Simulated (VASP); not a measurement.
The system is GaP4.

```
Ga P
1.0
     0.00000    3.91032    3.91032
     3.91032    0.00000    3.91032
     3.91032    3.91032    0.00000
Ga P
1 4
Direct
  0.50000 0.50000 0.50000
  0.34169 0.34169 0.34169
  0.34169 0.34169 0.97494
  0.34169 0.97494 0.34169
  0.97494 0.34169 0.34169
```

The cell was generated, and may not be a known phase.

* Program: VASP 6.6.1
* Task: relaxation of cell and atoms
* Functional: PBE
* Potentials or basis: VASP PAW PBE potentials, release 64 (Ga_d, P)
* Cutoff: 600 eV
* k mesh: 4 × 4 × 4
* Occupations: gaussian, width 0.1 eV
* Spin: no spin polarisation

At the start: pressure 30.0 GPa; volume 23.92 Å³/atom.

How do energy, volume and symmetry change on relaxing?

Over 10 steps the energy falls by 1012.1 meV/atom and the volume is 47.73 Å³/atom (+99.6 %); space group F-43m (No. 216, to 0.1 Å) before and after.

Step by step:
```tsv
step	energy change (eV)	largest force (eV/Å)	pressure (GPa)	volume (Å³)
1	0.0000	5.2151	30.04	119.58
2	-0.8080	2.6422	-4.07	215.21
3	-3.1057	2.6709	3.29	155.60
4	-3.1139	2.6024	3.67	154.42
5	-4.1044	1.8449	-0.07	178.42
6	-4.5233	1.7350	-1.19	199.22
7	-4.9672	1.1275	-1.46	245.54
8	-4.6710	2.8628	4.02	227.00
9	-5.0606	0.0642	0.09	238.81
10	-5.0606	0.0379	0.12	238.67
```

Final structure:
```
Ga P
1.0
     0.00000    4.92331    4.92331
     4.92331    0.00000    4.92331
     4.92331    4.92331    0.00000
Ga P
1 4
Direct
  0.50000 0.50000 0.50000
  0.33041 0.33041 0.33041
  0.33041 0.33041 0.00878
  0.33041 0.00878 0.33041
  0.00878 0.33041 0.33041
```

Caveat: the volume moved by over 15 % at a fixed basis, so the end points are rough; an odd number of electrons without spin polarisation forces a metal; a magnetic or distorted state may lie lower.

Time and hardware: the PBE cell relaxation behind this (5 atoms in its input) took 3.2 min (wall time) on one MPI rank of Intel Xeon 6975P-C (Granite Rapids). The command was `mpirun -np 1 vasp_std > vasp.out`. The host was shared, so the time is rough.
